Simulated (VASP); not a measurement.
The system is SiSeS, a slab with vacuum.

```
CELL_PARAMETERS angstrom
3.39240 0.00000 0.00000
-1.69620 2.93790 0.00000
0.00000 0.00000 29.17166
ATOMIC_POSITIONS crystal
Si 0.00000 0.00000 0.31020
S 0.33333 0.66667 0.35447
Se 0.66667 0.33333 0.26089
```

Base run:

- Program: VASP 6.6.1
- Functional: r2SCAN
- Potentials or basis: VASP PAW PBE potentials, release 64 (Si, S, Se)
- Cutoff: 520 eV
- k mesh: 6 × 6 × 1
- Occupations: gaussian, width 0.01 eV
- Spin: no spin polarisation

Its results: band gap on the k mesh 1.11 eV, indirect (least direct gap 1.80 eV); largest force 0.033 eV/Å.

**Question.** The run is repeated on the same cell with these changes: functional from r2SCAN to PBE; further incar settings from ALGO = Normal; EDIFF = 1e-07; NBANDS = 15 to ALGO = Normal; EDIFF = 1e-06; NBANDS = 15. What comes out?

**Answer.** Band gap on the k mesh 0.77 eV, indirect (least direct gap 1.45 eV); largest force 0.274 eV/Å.

Caveats: the PAW data sets were made with another functional, which shifts forces and pressure a little (some runs).

A k mesh can miss the band edges.

Wall time of the runs with 3 atoms in the input: PBE single point, 48 s; r2SCAN single point, 4.2 min. They ran on one MPI rank of AMD EPYC 9R45 (Zen 5). Launch command: `mpirun -np 1 vasp_std > vasp.out`. This isn't a like-for-like benchmark. The hosts were shared, so the times are rough.
